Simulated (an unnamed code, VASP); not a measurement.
# Two plane-wave programs on TlI3

```
CELL_PARAMETERS angstrom
13.14000 0.00000 0.00000
0.00000 9.00000 0.00000
0.00000 0.00000 13.78000
ATOMIC_POSITIONS crystal
Tl 0.44732 0.50000 0.50011
I 0.34247 0.50000 0.67367
I 0.34247 0.50000 0.32656
I 0.65752 0.50000 0.50011
```

Alike in both runs: task single point; functional PBE; k mesh 1 × 1 × 1; occupations gaussian, width 0.01 eV; no spin polarisation.

|  | VASP | unnamed code |
| --- | --- | --- |
| version | VASP 6.6.1 | unnamed code |
| potentials or method | VASP PAW PBE potentials, release 64 (Tl_d, I) | scalar-relativistic, plane waves, PAW |
| plane-wave cutoff (eV) | 520 | 420 |
| valence electrons in the cell | 34 | 64 |

```csv
,VASP,unnamed code,unnamed code less VASP
gap on the k mesh at the Fermi level (eV),1.94,1.94,-0.005
rms of the force components (eV/Å),0.087,0.085,-0.0021
```

Atom by atom the forces differ by 0.002 eV/Å (rms over components). With one functional, cell and mesh, what is left measures potentials, basis and numerics. VASP's potentials hold 34 valence electrons a cell and the unnamed code's 64, so a difference there can come from the potentials and not from the codes. The unnamed code's warnings: structure snapped to symmetry.

Spin-orbit coupling is off throughout.

Run times:

- unnamed code: 4.8 s of wall time on 2 threads of an Arm Neoverse V1, started by `dft run input.yaml --threads 2 --pin off --max-ram 5120MiB --backend cpu --events-out ev --progress --plain --runs-dir out`.

Each time is that of a single run on a shared host, so it is rough. A run may also have computed things that aren't shown. The unnamed code was a development build.
